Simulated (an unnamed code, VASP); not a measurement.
Two plane-wave programs on Al

```
Al
1.0
     0.00000    1.99161    1.99161
     1.99161    0.00000    1.99161
     1.99161    1.99161    0.00000
Al
1
Direct
  0.00000 0.00000 0.00000
```

Alike in both runs: task single point; functional LDA; k mesh 14 × 14 × 14; no spin polarisation.

|  | VASP | unnamed code |
| --- | --- | --- |
| version | VASP 6.6.1 | unnamed code |
| potentials or method | VASP PAW LDA potentials, release 64 (Al), cutoff 520 eV | plane waves (420 eV) with PAW, scalar-relativistic |
| occupations | methfessel-paxton of order 1, width 0.01 eV | cold, width 0.01 eV |
| valence electrons in the cell | 3 | 3 |

VASP gave:

| Quantity | Value |
| --- | --- |
| pressure (GPa) | -0.1 |

Question: Estimate the unnamed code's values.

Answer: Pressure (GPa): -0.2.

LDA's correlation is that of Perdew and Zunger in VASP and of Perdew and Wang (1992) in the unnamed code.

How long it took:

- unnamed code: 0.67 s of wall time on 2 threads of an Arm Neoverse V1, started by `dft run input.yaml --threads 2 --pin off --max-ram 5120MiB --backend cpu --events-out ev --progress --plain --runs-dir out`.

Each time is that of a single run on a shared host, so it is rough. A run may also have computed things that aren't shown. The unnamed code was a development build.
